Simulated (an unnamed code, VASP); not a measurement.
# Two plane-wave programs on TiAl4Ni3

```xyz
8
Lattice="2.8799 0.0000 0.0000 0.0000 2.8799 0.0000 0.0000 0.0000 12.6676" Properties=species:S:1:pos:R:3 pbc="T T T"
Ti    1.4399    1.4399    0.0000
Al    0.0000    0.0000   10.6952
Al    0.0000    0.0000    1.9724
Al    0.0000    0.0000    4.8817
Al    0.0000    0.0000    7.7859
Ni    1.4399    1.4399    3.4326
Ni    1.4399    1.4399    6.3338
Ni    1.4399    1.4399    9.2349
```

Alike in both runs: task single point; functional PBE; k mesh 14 × 14 × 4; occupations gaussian, width 0.1 eV; no spin polarisation.

|  | VASP | unnamed code |
| --- | --- | --- |
| version | VASP 6.6.1 | unnamed code |
| potentials or method | VASP PAW PBE potentials, release 64 (Ti_sv, Al, Ni) | scalar-relativistic, plane waves, PAW |
| plane-wave cutoff (eV) | 520 | 420 |
| valence electrons in the cell | 54 | 78 |

```csv
,VASP,unnamed code,unnamed code less VASP
gap on the k mesh at the Fermi level (eV),none,none,-
pressure (GPa),-0.1,0.0,+0.06
```

A gap of «none» marks a metal or a gap that the smearing closes. VASP's potentials hold 54 valence electrons a cell and the unnamed code's 78, so a difference there can come from the potentials and not from the codes.

How long it took:

|  | VASP | unnamed code |
| --- | --- | --- |
| wall time | not given | 175 s |
| run on | 1 core | 1 thread |
| processor | AMD EPYC 9R45 (Zen 5) | Intel Xeon at 2.7 GHz |
| launch command | `mpirun -np 1 vasp_std > vasp.out` | `dft run input.yaml --threads 1 --pin off --max-ram 2560MiB --backend cpu --events-out ev --progress --plain --runs-dir out` |

Each run was timed once on a shared host, so it is rough. A run may also have computed things that aren't shown. The unnamed code was a development build. These times show the scale of the cost.
